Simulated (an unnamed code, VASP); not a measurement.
**One calculation of Eu3Si, two programs**

```
Eu Si
1.0
     5.00062    0.00000    0.00000
     0.00000    5.00062    0.00000
     0.00000    0.00000   10.00124
Eu Si
6 2
Direct
  0.00000 0.50000 0.25000
  0.50000 0.50000 0.00000
  0.50000 0.00000 0.25000
  0.00000 0.50000 0.75000
  0.50000 0.50000 0.50000
  0.50000 0.00000 0.75000
  0.00000 0.00000 0.00000
  0.00000 0.00000 0.50000
```

Alike in both runs: task single point; functional PBE; k mesh 6 × 6 × 3; occupations gaussian, width 0.05 eV; collinear spin; Hubbard terms Eu f U = 6.0 eV.

```csv
,VASP,unnamed code
version,VASP 6.6.1,unnamed code
potentials or method,"VASP PAW PBE potentials, release 64 (Eu, Si)","scalar-relativistic, plane waves, PAW"
plane-wave cutoff (eV),520,420
valence electrons in the cell,110,110
```

VASP gave:

| Item | Value |
| --- | --- |
| gap on the k mesh at the Fermi level (eV) | none |
| pressure (GPa) | 0.1 |
| net moment per atom (μB) | 0.00 |
| size of the moment on the site where the two differ most (μB) | 6.79 |

Q: Estimate the unnamed code's values.

A: gap on the k mesh at the Fermi level (eV): none; pressure (GPa): 0.3; net moment per atom (μB): 0.00; size of the moment on the site where the two differ most (μB): 7.07.

Site moments also hang on the region over which each program counts them. The programs project onto different local orbitals, so the same U acts differently, and such runs can settle in different states. A gap of «none» marks a metal or a gap that the smearing closes. The unnamed code's warnings: filled band counts differ across k points.

Neither program's run includes spin-orbit coupling.

Time and hardware:

- unnamed code: 122 s of wall time on 2 threads of an Arm Neoverse V2, started by `dft run input.yaml --threads 2 --pin off --max-ram 2662MiB --backend cpu --events-out ev --progress --plain --runs-dir out`.

Each time is that of a single run on a shared host, so it is rough. A run may also have computed things that aren't shown. The unnamed code was a development build.
